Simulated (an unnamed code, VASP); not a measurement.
Two plane-wave programs on SnO2

The input INCAR:

```
SYSTEM = SnO2
PREC = Accurate
ENCUT = 520
EDIFF = 1E-6
ISMEAR = 0
SIGMA = 0.01
LREAL = .False.
LASPH = .True.
NELM = 80
ALGO = Normal
ISIF = 2
LWAVE = .False.
LCHARG = .False.
LDIPOL = .True.
IDIPOL = 3
DIPOL = 0.5 0.5 0.312
GGA = PE
NBANDS = 20
```

The input KPOINTS:

```
Automatic mesh
0
Gamma
  9 9 1
  0 0 0
```

Contents of POSCAR:

```
SnO2
1.0
    3.0620983350      0.0000000000      0.0000000000
   -1.5310491675      2.6518549470      0.0000000000
    0.0000000000      0.0000000000     28.8864204808
Sn O
1 2
Direct
    0.3333333333      0.6666666667      0.3115650832
    0.6666666667      0.3333333333      0.3533667906
    0.6666666667      0.3333333333      0.2697633758
```

Input for the unnamed code:

```yaml
crystal:
  lattice:
    - [3.062098335, 0.0, 0.0]
    - [-1.5310491675, 2.651854947, 0.0]
    - [0.0, 0.0, 28.8864204808]
  atoms:
    - { symbol: Sn, position: [0.3333333333, 0.6666666667, 0.3115650832] }
    - { symbol: O, position: [0.6666666667, 0.3333333333, 0.3533667906] }
    - { symbol: O, position: [0.6666666667, 0.3333333333, 0.2697633758] }
  periodic: [true, true, false]
kpoints:
  mp_grid: { grid: [9, 9, 1] }
hamiltonian:
  xc: pbe
scf:
  occupations: { method: fixed }
output:
  optics:
    e_range: [0, 12]
    de: 0.05
    sigma: 0.1
    bands: { spectra_wanted_up_to: 12 }
```

Alike in both runs: task single point; functional PBE; k mesh 9 × 9 × 1; no spin polarisation.

|  | VASP | unnamed code |
| --- | --- | --- |
| version | VASP 6.6.1 | unnamed code |
| potentials or method | VASP PAW PBE potentials, release 64 (Sn_d, O) | plane waves, PAW |
| plane-wave cutoff (eV) | 520 | 420 |
| occupations | gaussian, width 0.01 eV | fixed |
| valence electrons in the cell | 26 | 26 |

|  | VASP | unnamed code | unnamed code less VASP |
| --- | --- | --- | --- |
| gap on the k mesh at the Fermi level (eV) | 0.64 | 0.67 | +0.035 |

Cost of the runs:

|  | unnamed code | VASP |
| --- | --- | --- |
| wall time | 7.7 s | not given |
| run on | 4 threads | 1 core |
| processor | Intel Xeon Platinum 8375C (Ice Lake) | Intel Xeon 8259CL |
| launch command | `dft run input.yaml --threads 4 --pin off --max-ram 5529MiB --backend cpu --events-out ev --progress --plain --runs-dir out` | `mpirun -np 1 vasp_std > vasp.out` |

Each run was timed once on a host shared with other jobs, which can slow it. A time includes anything else that the run computed. The unnamed code was a development build. These times show the scale of the cost.
